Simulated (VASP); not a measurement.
Runs of VASP 6.6.1 on MnS. The structure is that of space group F-43m (No. 216), or close to it. The cells are those of the table. 

```tsv
task	level	spin	cell	gap on the mesh (eV)	pressure (GPa)	moment (μB)
electric field gradients	PBE	collinear, ferromagnetic start	a = 3.960 Å, angles 60.0°, 2 atoms	none	1.1	4.92
electric field gradients	PBE	collinear, ferromagnetic start	a = 3.993 Å, angles 60.0°, 2 atoms	none	-0.2	4.96
single point	PBE	collinear, ferromagnetic start	a = 3.993 Å, angles 60.0°, 2 atoms	none	-0.2	4.96
electric field gradients	PBEsol	collinear, ferromagnetic start	a = 3.960 Å, angles 60.0°, 2 atoms	none	-2.1	4.89
single point	PBE	collinear, ferromagnetic start	a = 4.025 Å, angles 60.0°, 2 atoms	-	-1.4	4.98
electric field gradients	PBE	non-collinear, typed start, SOC	a = 3.960 Å, angles 60.0°, 2 atoms	-	1.1	4.92
electric field gradients	r2SCAN	collinear, ferromagnetic start	a = 3.960 Å, angles 60.0°, 2 atoms	(b)	1.8	(a)
```

Alike in all rows: potentials or basis VASP PAW PBE potentials, release 64 (Mn_pv, S); k mesh 10 × 10 × 10; cutoff (eV) 520; smearing fermi-dirac 0.05 eV.

Fill in the values left out.

(a) 5.00; (b) 0.57.

Caveats: a cell with one magnetic atom can't hold antiferromagnetic order, which such compounds often take; semilocal functionals often make such compounds metallic where correlation or magnetic order opens a gap, which also shifts bond lengths (some runs); the PAW data sets were made with another functional, which shifts forces and pressure a little (some runs).

A k mesh can miss the band edges.

A gap of «none» marks levels without a gap at the run's occupations.

Timing: 7 timed runs behind this (inputs of 2 atoms) took 50 s to 22 min of wall time each (median 91 s), on one MPI rank of Intel Xeon 6975P-C (Granite Rapids) or Intel Xeon Platinum 8259CL (Skylake/Cascade Lake). Launch command of the longest: `mpirun -np 1 vasp_ncl > vasp.out`. The hosts were shared with other jobs, which can slow a run.
